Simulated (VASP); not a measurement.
Set up this calculation in VASP 6.6.1, as the native input.

- Task: single point
- Functional: r2SCAN
- Potentials or basis: VASP PAW PBE potentials, release 64 (Sn_d, O)
- Cutoff: 520 eV
- k mesh: 6 × 6 × 8
- Occupations: fermi-dirac, width 0.05 eV
- Spin: no spin polarisation
- Dipole correction: no
- Further INCAR settings: ALGO = Normal; EDIFF = 1e-07; NBANDS = 35

The system is SnO2.

```
Sn O
1.0
     4.67397    0.00000    0.00000
     0.00000    4.67397    0.00000
     0.00000    0.00000    3.14343
Sn O
2 4
Direct
  0.50000 0.50000 0.50000
  0.00000 0.00000 0.00000
  0.80710 0.19290 0.50000
  0.69290 0.69290 0.00000
  0.19290 0.80710 0.50000
  0.30710 0.30710 0.00000
```

The input as run:

POSCAR

```
SnO2
1.0
    4.6739651233      0.0000000000      0.0000000000
    0.0000000000      4.6739651233      0.0000000000
    0.0000000000      0.0000000000      3.1434339099
Sn O
2 4
Direct
    0.5000000000      0.5000000000      0.5000000000
    0.0000000000      0.0000000000      0.0000000000
    0.8071000000      0.1929000000      0.5000000000
    0.6929000000      0.6929000000      0.0000000000
    0.1929000000      0.8071000000      0.5000000000
    0.3071000000      0.3071000000      0.0000000000
```

INCAR.step1

```
ALGO = Normal ; EDIFF = 1E-4
ENCUT = 520 ; GGA = PE
ISMEAR = -1 ; LASPH = T
LCHARG = F ; LREAL = F
LWAVE = T ; NBANDS = 35
NELM = 80 ; PREC = Accurate
SIGMA = 0.05
```

INCAR.step2

```
ALGO = Normal ; EDIFF = 1E-7
ENCUT = 520 ; ISIF = 2
ISMEAR = -1 ; ISTART = 1
LASPH = T ; LCHARG = F
LMIXTAU = T ; LREAL = F
LWAVE = F ; METAGGA = R2SCAN
NBANDS = 35 ; NELM = 80
PREC = Accurate ; SIGMA = 0.05
```

KPOINTS

```
k-points
0
Gamma
  6 6 8
```

Potentials or basis: VASP PAW PBE potentials, release 64 (Sn_d, O).

Command:

```console
$ cat potpaw_PBE.64/Sn_d/POTCAR potpaw_PBE.64/O/POTCAR > POTCAR
$ cp INCAR.step1 INCAR
$ mpirun -np 1 vasp_std > vasp.out
$ cp INCAR.step2 INCAR
$ mpirun -np 1 vasp_std > vasp.out
```

It gave:

```yaml
Pressure: 15.1 GPa
Largest_force: 0.467 eV/Å
Band_gap_on_the_k_mesh: 2.50 eV
```

Caveat: the stress differs along the axes, from 13 to 18 GPa; the PAW data sets were made with another functional, which shifts forces and pressure a little; spin-orbit coupling is left out, which moves the levels of the heavy elements.

Wall time 3 min on 1 thread of Intel(R) Xeon(R) 6975P-C (Granite Rapids) (shared host), peak memory 0.24 GiB.
